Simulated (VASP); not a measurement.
Set up this calculation in VASP 6.6.1, as the native input.

| Property | Result |
| --- | --- |
| Task | single point |
| Functional | r2SCAN |
| Potentials or basis | VASP PAW PBE potentials, release 64 (B, P) |
| Cutoff | 550 eV |
| k mesh | 10 × 10 × 10 |
| Occupations | gaussian, width 0.01 eV |
| Spin | no spin polarisation |
| Dipole correction | no |
| Further INCAR settings | ALGO = Normal; EDIFF = 1e-06; NBANDS = 11 |

The system is BP.

```
B P
1.0
     0.00000    2.20535    2.20535
     2.20535    0.00000    2.20535
     2.20535    2.20535    0.00000
B P
1 1
Cartesian
  0.0000 0.0000 0.0000
  1.1027 1.1027 1.1027
```

These files were run (other wordings do the same):

POSCAR

```
BP
1.0
    0.0000000000      2.2053451635      2.2053451635
    2.2053451635      0.0000000000      2.2053451635
    2.2053451635      2.2053451635      0.0000000000
B P
1 1
Direct
    0.0000000000      0.0000000000      0.0000000000
    0.2500000000      0.2500000000      0.2500000000
```

INCAR.step1

```
SYSTEM = BP
  PREC = Accurate
  ENCUT = 550
  ISMEAR = 0
  SIGMA = 0.01
  LREAL = .FALSE.
  LASPH = .TRUE.
  NELM = 120
  NBANDS = 11
  GGA = PE
  ALGO = Normal
  EDIFF = 1E-5
  LWAVE = .TRUE.
  LCHARG = .FALSE.
  GGA_COMPAT = .FALSE.
```

INCAR.step2

```
SYSTEM = BP
  PREC = Accurate
  ENCUT = 550
  EDIFF = 1E-6
  ISMEAR = 0
  SIGMA = 0.01
  LREAL = .FALSE.
  LASPH = .TRUE.
  NELM = 120
  ALGO = Normal
  ISIF = 2
  LWAVE = .FALSE.
  LCHARG = .FALSE.
  METAGGA = R2SCAN
  LMIXTAU = .TRUE.
  NBANDS = 11
  ISTART = 1
  GGA_COMPAT = .FALSE.
```

KPOINTS

```
regular mesh
0
G
  10 10 10
  0 0 0
```

Potentials or basis: VASP PAW PBE potentials, release 64 (B, P).

Run with:

```bash
$ cat potpaw_PBE.64/B/POTCAR potpaw_PBE.64/P/POTCAR > POTCAR
$ cp INCAR.step1 INCAR
$ mpirun -np 1 vasp_std > vasp.out
$ cp INCAR.step2 INCAR
$ mpirun -np 1 vasp_std > vasp.out
```

Results of the run:

```yaml
Pressure: 16.1 GPa
Band_gap_on_the_k_mesh: 1.33 eV (least direct gap 3.79 eV)
```

Caveat: the cell stands under pressure; the PAW data sets were made with another functional, which shifts forces and pressure a little.

Run time: 18 s on 1 thread of Intel Xeon 8481C (shared host), peak memory 0.14 GiB.
